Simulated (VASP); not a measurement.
# HfC (WC type) (P-6m2) in VASP: a series of runs, part 2 of 2

VASP 6.6.1. Earlier steps stand in the parts before.

## 3. Relaxation of shape and atoms at fixed volume, PBE

This run uses another cell than the first one, of 11.63 Å³/atom.

Contents of INCAR:

```
SYSTEM = HfC
PREC = Accurate ; ENCUT = 600
EDIFF = 1E-7 ; ISMEAR = -1
SIGMA = 0.08 ; LREAL = .False.
LASPH = .True. ; NELM = 60
ALGO = Normal ; ISIF = 4
LWAVE = .False. ; LCHARG = .False.
GGA = PE ; IBRION = 2
NSW = 50 ; EDIFFG = -0.005
```

Contents of KPOINTS:

```
regular mesh
0
Gamma
  14 14 13
  0 0 0
```

Contents of POSCAR:

```
HfC
1.0
    3.1005090066      0.0000000000      0.0000000000
   -1.5502545033      2.6851195643      0.0000000000
    0.0000000000      0.0000000000      2.7928062334
Hf C
1 1
Direct
    0.0000000000      0.0000000000      0.0000000000
    0.3333333333      0.6666666667      0.5000000000
```

Potentials or basis: VASP PAW PBE potentials, release 64 (Hf_pv, C).

The run is started by

```
> cat potpaw_PBE.64/Hf_pv/POTCAR potpaw_PBE.64/C/POTCAR > POTCAR
> mpirun -np 1 vasp_std > vasp.out
```

OUTCAR:

```text
SYSTEM = HfC
   PREC = Accurate
   ENCUT = 600
   EDIFF = 1E-7
   ISMEAR = -1
   LREAL = .False.
   LASPH = .True.
   NELM = 60
   ISIF = 4
   GGA = PE
   IBRION = 2
   NSW = 50
   EDIFFG = -0.005

 ion  position               nearest neighbor table
   1  0.000  0.000  0.000-   2 2.27   2 2.27   2 2.27   2 2.27   2 2.27   2 2.27
   2  0.333  0.667  0.500-   1 2.27   1 2.27   1 2.27   1 2.27   1 2.27   1 2.27

  LATTYP: Found a hexagonal cell.
 ALAT       =     3.1005090066
 C/A-ratio  =     0.9007573361

  Lattice vectors:

 A1 = (   3.1005090066,   0.0000000000,   0.0000000000)
 A2 = (  -1.5502545033,   2.6851195643,   0.0000000000)
 A3 = (   0.0000000000,   0.0000000000,   2.7928062334)

Analysis of symmetry for initial positions (statically):
=====================================================================
 Subroutine PRICEL returns:
 Original cell was already a primitive cell.

 Routine SETGRP: Setting up the symmetry group for a
 hexagonal supercell.

 Subroutine GETGRP returns: Found 12 space group operations
 (whereof 12 operations were pure point group operations)
 out of a pool of 24 trial point group operations.

The static configuration has the point symmetry D_3h.

Analysis of symmetry for dynamics (positions and initial velocities):
=====================================================================
 Subroutine PRICEL returns:
 Original cell was already a primitive cell.

 Routine SETGRP: Setting up the symmetry group for a
 hexagonal supercell.

 Subroutine GETGRP returns: Found 12 space group operations
 (whereof 12 operations were pure point group operations)
 out of a pool of 24 trial point group operations.

The dynamic configuration has the point symmetry D_3h.

 Subroutine INISYM returns: Found 12 space group operations
 (whereof 12 operations are pure point group operations),
 and found     1 'primitive' translations

----------------------------------------------------------------------------------------

                                     Primitive cell

  volume of cell :      23.2508

  direct lattice vectors                    reciprocal lattice vectors
     3.100509007  0.000000000  0.000000000     0.322527688  0.186211447  0.000000000
    -1.550254503  2.685119564  0.000000000     0.000000000  0.372422894  0.000000000
     0.000000000  0.000000000  2.792806233     0.000000000  0.000000000  0.358062793

  length of vectors
     3.100509007  3.100509007  2.792806233     0.372422894  0.372422894  0.358062793

  position of ions in fractional coordinates (direct lattice)
     0.000000000  0.000000000  0.000000000
     0.333333333  0.666666667  0.500000000

  ion indices of the primitive-cell ions
   primitive index   ion index
                 1           1
                 2           2

----------------------------------------------------------------------------------------

 KPOINTS: regular mesh

Automatic generation of k-mesh.
 Grid dimensions read from file:
 generate k-points for:   14   14   13

 Generating k-lattice:

  Cartesian coordinates                     Fractional coordinates (reciprocal lattice)
     0.023037692  0.013300818  0.000000000     0.071428571  0.000000000  0.000000000
     0.000000000  0.026601635  0.000000000     0.000000000  0.071428571  0.000000000
     0.000000000  0.000000000  0.027543292     0.000000000  0.000000000  0.076923077
[... 51 lines left out ...]
   ISPIN  =      1    spin polarized calculation?
   LNONCOLLINEAR =      F non collinear calculations
   LSORBIT =      F    spin-orbit coupling
   LASPH  =      T    aspherical Exc in radial PAW
   ENCUT  =  600.0 eV  44.10 Ry    6.64 a.u.   6.19  6.19  5.58*2*pi/ulx,y,z
   NELM   =     60;   NELMIN=  2; NELMDL= -5     # of ELM steps
   EDIFF  = 0.1E-06   stopping-criterion for ELM
   LREAL  =      F    real-space projection
   EDIFFG = -.5E-02   stopping-criterion for IOM
   NSW    =     50    number of steps for IOM
   IBRION =      2    ionic relax: 0-MD 1-quasi-New 2-CG
   NFREE  =      1    steps in history (QN), initial steepest desc. (CG)
   ISIF   =      4    stress and relaxation
   ISYM   =      2    0-nonsym 1-usesym 2-fastsym
   POTIM  = 0.5000    time-step for ionic-motion
   TEBEG  =    0.0;   TEEND  =   0.0 temperature during run
   PSTRESS=    0.0 pullay stress
   NELECT =      14.0000    total number of electrons
   NUPDOWN=      -1.0000    fix difference up-down
   EMIN   =  10.00;   EMAX   =-10.00  energy-range for DOS
   EFERMI =   0.00;   METHOD = LEGACY
   ISMEAR =    -1;   SIGMA  =   0.08  broadening in eV -4-tet -1-fermi 0-gaus
   EFERMI_NEDOS =   21; number of points for ismear=-14 and -15
   IALGO  =     38    algorithm
   IMIX   =      4    mixing-type and parameters
     AMIX     =   0.40;   BMIX     =  1.00
     AMIX_MAG =   1.60;   BMIX_MAG =  1.00
  volume/ion in A,a.u.               =      11.63        78.45
  Fermi-wavevector in a.u.,A,eV,Ry     =   1.382415  2.612385 26.001694  1.911071
  Thomas-Fermi vector in A             =   2.507108
   LORBIT       =      0    0 simple, 1 ext, 2 COOP (PROOUT), +10 PAW based schemes
   GGA     = PE    functional components
   LHFCALC =     F    Hartree Fock is set to
   AEXX    =    0.0000 exact exchange contribution
   IVDW    =     0    specifies the selected vdW correction
   LEPSILON=     F    determine dielectric tensor
   LRPA    =     F    only Hartree local field effects (RPA)
 conjugate gradient relaxation of ions
 non-spin polarized calculation
  energy-cutoff  :      600.00
  volume of cell :       23.25
 maximum number of plane-waves:       797
 NGX is ok and might be reduce to    28

--------------------------------------- Ionic step        1  -------------------------------------------

 number of electron      14.0000001 magnetization

 Free energy of the ion-electron system (eV)
  ---------------------------------------------------
  ext. energy  EPLUGINS =         0.00000000
  ---------------------------------------------------
  free energy    TOTEN  =       -19.24133913 eV

  energy without entropy =      -19.23388501  energy(sigma->0) =      -19.23761207

------------------------ aborting loop because EDIFF is reached ----------------------------------------

  FORCE on cell =-STRESS in cart. coord.  units (eV):
  Direction    XX          YY          ZZ          XY          YZ          ZX
  --------------------------------------------------------------------------------------
  -------------------------------------------------------------------------------------
  Total        4.3238219      4.3238219      5.3045245      0.0000000      0.0000000     -0.0000000
  in kB      297.9483280    297.9483279    365.5271270      0.0000000      0.0000000     -0.0000000
  external PRESSURE =     320.4745943 kB  Pullay stress =       0.0000000 kB
[... 59 lines left out ...]
--------------------------------------- Ionic step        3  -------------------------------------------

 number of electron      13.9999999 magnetization

 Free energy of the ion-electron system (eV)
  ---------------------------------------------------
  ext. energy  EPLUGINS =         0.00000000
  ---------------------------------------------------
  free energy    TOTEN  =       -19.24631036 eV

  energy without entropy =      -19.23938081  energy(sigma->0) =      -19.24284559

 E-fermi :   6.4438     XC(G=0): -12.6162

 val. band max:        6.3968747189   @ k =   0.3571  -0.0000   0.0769
 cond. band min:       6.4521141202   @ k =   0.2857   0.0000   0.0000
 fundamental gap:      0.0552394013
 Fermi energy:         6.4438226533

 k-point     1 :       0.0000    0.0000    0.0000
  band No.  band energies     occupation
      1     -22.7583      2.00000
      2     -22.7583      2.00000
      3     -22.3530      2.00000
      4      -6.0308      2.00000
      5       4.7358      2.00000
      6       4.7358      2.00000
      7       5.0112      2.00000
      8       8.2652      0.00000
      9      12.3887      0.00000
     10      13.5770      0.00000
     11      13.5770      0.00000
[... 309 lines left out ...]
 k-point    24 :       0.3571    0.2857    0.0000
  band No.  band energies     occupation
      1     -23.5182      2.00000
      2     -23.3470      2.00000
      3     -22.2119      2.00000
      4      -2.5012      2.00000
      5       2.0306      2.00000
      6       3.7123      2.00000
      7       5.7267      1.99974
      8       9.1143      0.00000
      9      10.4381      0.00000
     10      10.8879      0.00000
     11      12.6530      0.00000

 [... further k-points ...]

------------------------ aborting loop because EDIFF is reached ----------------------------------------

  FORCE on cell =-STRESS in cart. coord.  units (eV):
  Direction    XX          YY          ZZ          XY          YZ          ZX
  --------------------------------------------------------------------------------------
  -------------------------------------------------------------------------------------
  Total        4.5632789      4.5632789      4.5619876      0.0000000     -0.0000000     -0.0000000
  in kB      314.4489623    314.4489623    314.3599815      0.0000000     -0.0000000     -0.0000000
  external PRESSURE =     314.4193020 kB  Pullay stress =       0.0000000 kB
[... 17 lines left out ...]
  FREE ENERGIE OF THE ION-ELECTRON SYSTEM (eV)
  ---------------------------------------------------
  free  energy   TOTEN  =       -19.2463103585 eV

  energy  without entropy=      -19.2393808148  energy(sigma->0) =      -19.24284559

 reached required accuracy - stopping structural energy minimisation
```

CONTCAR:

```text
HfC
   1.00000000000000
     3.0850888405404717    0.0000000000000000   -0.0000000000000000
    -1.5425444202702359    2.6717653087519415    0.0000000000000000
     0.0000000000000000    0.0000000000000000    2.8207945119486437
  Hf              C
     1     1
Direct
     0.0000000000000000    1.0000000000000000    0.0000000000000000
     0.3333333332999970    0.6666666667000030    0.5000000000000000

  0.00000000E+00  0.00000000E+00  0.00000000E+00
  0.00000000E+00  0.00000000E+00  0.00000000E+00
```

Run time: 82 s. Hardware: 1 thread of Intel Xeon Platinum 8488C (Sapphire Rapids), shared host; peak memory 0.2 GiB.

Results:

| Property | Result |
| --- | --- |
| Free energy | -19.2463 eV |
| Energy gained by relaxing | 2.5 meV/atom |
| Ionic steps | 3 |
| Pressure after relaxing | 31.4 GPa |
| Band gap on the k mesh | zero (bands 7 and 8 overlap by 0.18 eV) |

The path:
| step | energy change (eV) | largest force (eV/Å) | pressure (GPa) | volume (Å³) |
| --- | --- | --- | --- | --- |
| 1 | 0.0000 | 0.0000 | 32.05 | 23.25 |
| 2 | -0.0032 | 0.0000 | 31.10 | 23.25 |
| 3 | -0.0050 | 0.0000 | 31.44 | 23.25 |

Final structure:
```yaml
crystal:
  lattice:
    - [3.08509, 0.00000, 0.00000]
    - [-1.54254, 2.67177, 0.00000]
    - [0.00000, 0.00000, 2.82079]
  atoms:
    - { symbol: Hf, position: [0.00000, 0.00000, 0.00000] }
    - { symbol: C, position: [0.33333, 0.66667, 0.50000] }
```

Caveat: spin-orbit coupling is left out, which moves the levels of the heavy elements.

## 4. Relaxation of cell and atoms, PBE

This run uses another cell than the first one, of 11.83 Å³/atom.

Contents of INCAR:

```
  ALGO = Normal
  EDIFF = 1E-6
  EDIFFG = -0.005
  ENCUT = 600
  GGA = PE
  IBRION = 2
  ISIF = 3
  ISMEAR = -1
  LASPH = T
  LCHARG = F
  LREAL = F
  LWAVE = F
  NELM = 80
  NSW = 60
  PREC = Accurate
  SIGMA = 0.08
```

Contents of KPOINTS:

```
k-points
0
Gamma
  14 14 13
```

Contents of POSCAR:

```
HfC
1.0
    3.0324939181      0.0000000000      0.0000000000
   -1.5162469591      2.6262167699      0.0000000000
    0.0000000000      0.0000000000      2.9718440398
Hf C
1 1
Direct
    0.0000000000      0.0000000000      0.0000000000
    0.3333333333      0.6666666667      0.5000000000
```

The run is started by

```
> cat potpaw_PBE.64/Hf_pv/POTCAR potpaw_PBE.64/C/POTCAR > POTCAR
> mpirun -np 1 vasp_std > vasp.out
```

It took 97 s on 1 thread of Intel Xeon Platinum 8488C (Sapphire Rapids), shared host; peak memory 0.2 GiB.

Results (log left out):

- Free energy: -19.5190 eV
- Relaxed volume: 13.16 Å³/atom
- Relaxed cell: a = 3.232 Å, b = 3.232 Å, c = 2.908 Å, α = 90.00°, β = 90.00°, γ = 120.00°
- Space group after relaxing (to 0.1 Å): P-6m2 (No. 187)
- Energy gained by relaxing: 161.4 meV/atom
- Ionic steps: 9
- Pressure after relaxing: 0.0 GPa
- Band gap on the k mesh: zero (bands 7 and 8 overlap by 0.14 eV)

The path:
```
step  energy change (eV)  largest force (eV/Å)  pressure (GPa)  volume (Å³)
   1              0.0000                0.0000           23.61        23.67
   2             -0.0552                0.0000          -20.12        30.02
   3             -0.3040                0.0000           -4.06        26.76
   4             -0.3042                0.0000           -3.58        26.69
   5             -0.3122                0.0000            3.13        26.01
   6             -0.3229                0.0000            0.04        26.31
   7             -0.3229                0.0000            0.11        26.30
   8             -0.3229                0.0000           -0.12        26.33
   9             -0.3229                0.0000            0.00        26.31
```

Final structure:
```yaml
crystal:
  lattice:
    - [3.23244, 0.00000, 0.00000]
    - [-1.61622, 2.79937, 0.00000]
    - [0.00000, 0.00000, 2.90806]
  atoms:
    - { symbol: Hf, position: [0.00000, 0.00000, 0.00000] }
    - { symbol: C, position: [0.33333, 0.66667, 0.50000] }
```

Levels at points of the mesh, in eV from the Fermi level:
```tsv
k point	band 5	band 6	band 7	band 8	band 9	band 10
(0.00, 0.00, 0.00)	-1.55	-1.55	-1.12	1.69	4.92	6.28
(0.50, 0.00, 0.00)	-4.83	-0.80	-0.45	0.30	5.55	5.82
```

Caveat: spin-orbit coupling is left out, which moves the levels of the heavy elements.

## 5. Relaxation of shape and atoms at fixed volume, PBE

This run uses another cell than the first one, of 12.42 Å³/atom.

Contents of INCAR:

```
PREC = Accurate
ENCUT = 600
EDIFF = 1E-7
ISMEAR = -1
SIGMA = 0.08
LREAL = False
LASPH = True
NELM = 80
ALGO = Normal
ISIF = 4
LWAVE = False
LCHARG = False
GGA = PE
IBRION = 2
NSW = 50
EDIFFG = -0.005
```

Contents of KPOINTS:

```
regular mesh
0
Gamma
  14 14 13
```

Contents of POSCAR:

```
HfC
1.0
    3.1694316543      0.0000000000      0.0000000000
   -1.5847158272      2.7448083282      0.0000000000
    0.0000000000      0.0000000000      2.8548888139
Hf C
1 1
Direct
    0.0000000000      0.0000000000      0.0000000000
    0.3333333333      0.6666666667      0.5000000000
```

The run is started by

```
> cat potpaw_PBE.64/Hf_pv/POTCAR potpaw_PBE.64/C/POTCAR > POTCAR
> mpirun -np 1 vasp_std > vasp.out
```

Wall time 86 s (1 thread of Intel Xeon Platinum 8488C (Sapphire Rapids), shared host); peak memory 0.2 GiB.

The run converged. Its results:

| Quantity | Value |
| --- | --- |
| Free energy | -19.4627 eV |
| Energy gained by relaxing | 0.4 meV/atom |
| Ionic steps | 3 |
| Pressure after relaxing | 12.9 GPa |
| Band gap on the k mesh | zero (bands 7 and 8 overlap by 0.02 eV) |

The path:
```csv
step,energy change (eV),largest force (eV/Å),pressure (GPa),volume (Å³)
1,0.0000,0.0000,13.18,24.84
2,-0.0007,0.0000,12.83,24.84
3,-0.0009,0.0000,12.94,24.84
```

Final structure:
```xyz
2
Lattice="3.1626 0.0000 0.0000 -1.5813 2.7389 0.0000 0.0000 0.0000 2.8673" Properties=species:S:1:pos:R:3 pbc="T T T"
Hf   -1.5813    2.7389    0.0000
C     0.0000    1.8259    1.4336
```

Levels at points of the mesh, in eV from the Fermi level:
```tsv
k point	band 5	band 6	band 7	band 8	band 9	band 10
(0.00, 0.00, 0.00)	-1.61	-1.61	-1.24	1.76	5.41	6.68
(0.50, 0.00, 0.00)	-4.93	-0.88	-0.59	0.42	5.86	6.30
```

Caveat: spin-orbit coupling is left out, which moves the levels of the heavy elements.

## 6. Summary

```tsv
task	cell	gap on the mesh (eV)	pressure (GPa)
relaxation of shape and atoms at fixed volume	relaxed from a = 3.004, b = 3.004, c = 2.705 Å, angles 90.0, 90.0, 120.0°, 2 atoms	none	66.5
relaxation of shape and atoms at fixed volume	relaxed from a = 3.101, b = 3.101, c = 2.793 Å, angles 90.0, 90.0, 120.0°, 2 atoms	none	31.4
relaxation of cell and atoms	relaxed from a = 3.032, b = 3.032, c = 2.972 Å, angles 90.0, 90.0, 120.0°, 2 atoms	none	0.0
relaxation of shape and atoms at fixed volume	relaxed from a = 3.169, b = 3.169, c = 2.855 Å, angles 90.0, 90.0, 120.0°, 2 atoms	none	12.9
```

Alike in all rows: level PBE; potentials or basis VASP PAW PBE potentials, release 64 (Hf_pv, C); no spin polarisation; k mesh 14 × 14 × 13; cutoff (eV) 600; smearing fermi-dirac 0.08 eV.

Caveats: spin-orbit coupling is left out, which moves the levels of the heavy elements.

Total energies depend on the potentials used, so only differences within one code and one set of settings carry meaning.

The gap in the log of VASP goes by the Fermi energy; the results here count the filled bands.